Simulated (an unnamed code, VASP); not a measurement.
# Two plane-wave programs on C

```
CELL_PARAMETERS angstrom
2.43149 0.00000 0.00000
-1.21575 2.10573 0.00000
0.00000 0.00000 8.59787
ATOMIC_POSITIONS crystal
C 0.00000 0.00000 0.09148
C 0.00000 0.00000 0.59148
C 0.00000 0.00000 0.40852
C 0.00000 0.00000 0.90852
C 0.33333 0.66667 0.15668
C 0.66667 0.33333 0.65668
C 0.33333 0.66667 0.34332
C 0.66667 0.33333 0.84332
```

Change from the starting cell: mode 21 frozen in at -0.012 Å, strain +e along z and -e/2 along x and y +0.0467.

Alike in both runs: task single point; functional LDA; k mesh 12 × 12 × 4; occupations gaussian, width 0.05 eV; no spin polarisation.

```csv
,VASP,unnamed code
version,VASP 6.6.1,unnamed code
potentials or method,"VASP PAW LDA potentials, release 64 (C), cutoff 520 eV","scalar-relativistic, plane waves, PAW"
valence electrons in the cell,32,32
```

|  | VASP | unnamed code | unnamed code less VASP |
| --- | --- | --- | --- |
| gap on the k mesh at the Fermi level (eV) | 3.79 | 3.79 | +0.002 |
| least direct gap on the mesh (eV) | 3.79 | 3.79 | +0.002 |
| pressure (GPa) | 3.8 | 2.1 | -1.71 |
| traceless stress, the component that is largest in VASP (GPa) | -57.56 | -57.39 | +0.174 |
| rms of the force components (eV/Å) | 0.418 | 0.431 | +0.0135 |

LDA's correlation is that of Perdew and Zunger in VASP and of Perdew and Wang (1992) in the unnamed code. Atom by atom the forces differ by 0.014 eV/Å (rms over components).

Cost of the runs:

- unnamed code: 4 s of wall time on 2 threads of an Arm Neoverse N1, started by `dft run input.yaml --threads 2 --pin off --max-ram 4096MiB --backend cpu --events-out ev --progress --plain --runs-dir out`.

Each time is that of a single run on a shared host, so it is rough. A run may also have computed things that aren't shown. The unnamed code was a development build. These times show the scale of the cost.
